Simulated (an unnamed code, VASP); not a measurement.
## HfH3 in VASP and in the unnamed code

Contents of POSCAR:

```
HfH3
1.0
    4.7250047634      0.0000000000      0.0000000000
   -2.3625023817      4.0919741581      0.0000000000
    0.0000000000      0.0000000000      3.2126013004
Hf H
2 6
Direct
    0.6666666667      0.3333333333      0.2500000000
    0.3333333333      0.6666666667      0.7500000000
    0.3628161374      0.1814080687      0.7500000000
    0.8185919313      0.1814080687      0.7500000000
    0.8185919313      0.6371838626      0.7500000000
    0.6371838626      0.8185919313      0.2500000000
    0.1814080687      0.8185919313      0.2500000000
    0.1814080687      0.3628161374      0.2500000000
```

Contents of INCAR.step1:

```
ALGO     = Normal         # electronic algorithm
EDIFF    = 1E-4           # SCF threshold, eV
ENCUT    = 520            # plane-wave cutoff, eV
GGA      = PE             # functional
ISMEAR   = 0              # smearing method
LASPH    = True           # aspherical terms in the spheres
LCHARG   = False          # write CHGCAR
LREAL    = False          # projectors in reciprocal space
LWAVE    = True           # write WAVECAR
NBANDS   = 23             # bands
NELM     = 80             # most SCF steps
PREC     = Accurate       # precision mode
SIGMA    = 0.1            # smearing width, eV
```

The input INCAR.step2:

```
ALGO     = Normal         # electronic algorithm
EDIFF    = 1E-6           # SCF threshold, eV
ENCUT    = 520            # plane-wave cutoff, eV
ISIF     = 2              # what is computed and relaxed
ISMEAR   = 0              # smearing method
ISTART   = 1            
LASPH    = True           # aspherical terms in the spheres
LCHARG   = False          # write CHGCAR
LMIXTAU  = True         
LREAL    = False          # projectors in reciprocal space
LWAVE    = False          # write WAVECAR
METAGGA  = R2SCAN         # meta-GGA
NBANDS   = 23             # bands
NELM     = 80             # most SCF steps
PREC     = Accurate       # precision mode
SIGMA    = 0.1            # smearing width, eV
```

File KPOINTS:

```
k-points
0
Gamma
  9 9 12
```

Input for the unnamed code:

```yaml
crystal:
  lattice:
    - [4.7250047634, 0.0, 0.0]
    - [-2.3625023817, 4.0919741581, 0.0]
    - [0.0, 0.0, 3.2126013004]
  atoms:
    - { symbol: Hf, position: [0.6666666667, 0.3333333333, 0.25] }
    - { symbol: Hf, position: [0.3333333333, 0.6666666667, 0.75] }
    - { symbol: H, position: [0.3628161374, 0.1814080687, 0.75] }
    - { symbol: H, position: [0.8185919313, 0.1814080687, 0.75] }
    - { symbol: H, position: [0.8185919313, 0.6371838626, 0.75] }
    - { symbol: H, position: [0.6371838626, 0.8185919313, 0.25] }
    - { symbol: H, position: [0.1814080687, 0.8185919313, 0.25] }
    - { symbol: H, position: [0.1814080687, 0.3628161374, 0.25] }
basis:
  ecutwfc: 500
kpoints:
  mp_grid: { grid: [9, 9, 12] }
  band_path:
    path:
      - [[0.0, 0.0, 0.0], [0.5, 0.0, 0.0], [0.33333333, 0.33333333, 0.0], [0.0, 0.0, 0.0], [0.0, 0.0, 0.5], [0.5, 0.0, 0.5], [0.33333333, 0.33333333, 0.5], [0.0, 0.0, 0.5]]
      - [[0.5, 0.0, 0.5], [0.5, 0.0, 0.0]]
      - [[0.33333333, 0.33333333, 0.5], [0.33333333, 0.33333333, 0.0]]
    npoints: 14
hamiltonian:
  xc: r2scan
scf:
  occupations: { method: gaussian, width: 0.1 }
  n_extra_bands: 20
output:
  forces: true
  stress: true
  eigenvalues: true
  populations: true
  dos: { projected: true, de: 0.02, nscf_kmesh: { grid: [14, 14, 18] } }
  bader: true
  write_density: true
  write_potential: true
  elf: true
  volumetric_format: npy
```

Alike in both runs: task single point; functional r2SCAN; k mesh 9 × 9 × 12; occupations gaussian, width 0.1 eV; no spin polarisation.

|  | VASP | unnamed code |
| --- | --- | --- |
| version | VASP 6.6.1 | unnamed code |
| potentials or method | VASP PAW PBE potentials, release 64 (Hf_pv, H) | scalar-relativistic, plane waves, PAW |
| plane-wave cutoff (eV) | 520 | 500 |
| valence electrons in the cell | 26 | 58 |

|  | VASP | unnamed code | unnamed code less VASP |
| --- | --- | --- | --- |
| gap on the k mesh at the Fermi level (eV) | none | none | - |
| pressure (GPa) | -1.0 | 0.0 | +0.98 |
| traceless stress, the component that is largest in VASP (GPa) | -0.17 | 0.00 | +0.168 |
| rms of the force components (eV/Å) | 0.006 | 0.000 | -0.0062 |

VASP's potentials were made for PBE, not for r2SCAN. Atom by atom the forces differ by 0.006 eV/Å (rms over components). A gap of «none» marks a metal or a gap that the smearing closes. The functional is the same, so the differences come from potentials, cutoffs and numerics. VASP's potentials hold 26 valence electrons a cell and the unnamed code's 58, so a difference there can come from the potentials and not from the codes.

Neither program's run includes spin-orbit coupling.

Run times:

|  | VASP | unnamed code |
| --- | --- | --- |
| wall time | not given | 70 s |
| run on | 1 core | 2 threads |
| processor | Intel Xeon Platinum 8259CL (Skylake/Cascade Lake) | Arm Neoverse V1 |
| launch command | `mpirun -np 1 vasp_std > vasp.out` | `dft run input.yaml --threads 2 --pin off --max-ram 5120MiB --backend cpu --events-out ev --progress --plain --runs-dir out` |

Each run was timed once on a host shared with other jobs, which can slow it. A time includes anything else that the run computed. The unnamed code was a development build.
